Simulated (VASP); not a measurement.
Write the native input for VASP 6.6.1 that does the following.

```yaml
Task: single point
Functional: r2SCAN
Potentials_or_basis: VASP PAW PBE potentials, release 64 (Be, Te)
Cutoff: 520 eV
k_mesh: 8 × 8 × 8
Occupations: gaussian, width 0.01 eV
Spin: no spin polarisation
Dipole_correction: no
Further_INCAR_settings: ALGO = Normal; EDIFF = 1e-06; NBANDS = 11
```

The system is BeTe.

```xyz
2
Lattice="0.0787 2.8224 2.8224 2.8224 0.0787 2.8224 2.8224 2.8224 0.0787" Properties=species:S:1:pos:R:3 pbc="T T T"
Be    0.0096    0.0096    0.0096
Te    1.4213    1.4213    1.4213
```

This cell differs from its parent crystal: epitaxial 111 strain -3.0%.

These files were run (other wordings do the same):

POSCAR

```
BeTe
1.0
    0.0786808171      2.8224457338      2.8224457338
    2.8224457338      0.0786808171      2.8224457338
    2.8224457338      2.8224457338      0.0786808171
Be Te
1 1
Direct
    0.0016841411      0.0016841411      0.0016841411
    0.2483158589      0.2483158589      0.2483158589
```

INCAR.step1

```
SYSTEM = BeTe
PREC = Accurate
ENCUT = 520
ISMEAR = 0
SIGMA = 0.01
LREAL = .FALSE.
LASPH = .TRUE.
NELM = 100
NBANDS = 11
GGA = PE
ALGO = Normal
EDIFF = 1E-4
LWAVE = .TRUE.
LCHARG = .FALSE.
```

INCAR.step2

```
SYSTEM = BeTe
PREC = Accurate
ENCUT = 520
EDIFF = 1E-6
ISMEAR = 0
SIGMA = 0.01
LREAL = .FALSE.
LASPH = .TRUE.
NELM = 100
ALGO = Normal
ISIF = 2
LWAVE = .FALSE.
LCHARG = .TRUE.
METAGGA = R2SCAN
LMIXTAU = .TRUE.
LELF = .TRUE.
LVHAR = .TRUE.
NBANDS = 11
ISTART = 1
```

KPOINTS

```
Automatic mesh
0
G
  8 8 8
  0 0 0
```

Potentials or basis: VASP PAW PBE potentials, release 64 (Be, Te).

Command:

```bash
$ cat potpaw_PBE.64/Be/POTCAR potpaw_PBE.64/Te/POTCAR > POTCAR
$ cp INCAR.step1 INCAR
$ mpirun -np 1 vasp_std > vasp.out
$ cp INCAR.step2 INCAR
$ mpirun -np 1 vasp_std > vasp.out
```

It gave:

```yaml
Pressure: 3.5 GPa
Largest_force: 0.004 eV/Å
Band_gap_on_the_k_mesh: 2.05 eV (least direct gap 3.43 eV)
```

Caveat: the cell differs from its parent crystal (epitaxial 111 strain -3.0%); the cell stands under pressure; the PAW data sets were made with another functional, which shifts forces and pressure a little; spin-orbit coupling is left out, which moves the levels of the heavy elements.

Wall time 66 s on 1 thread of Intel(R) Xeon(R) Platinum 8559C (Emerald Rapids) (shared host), peak memory 0.18 GiB.
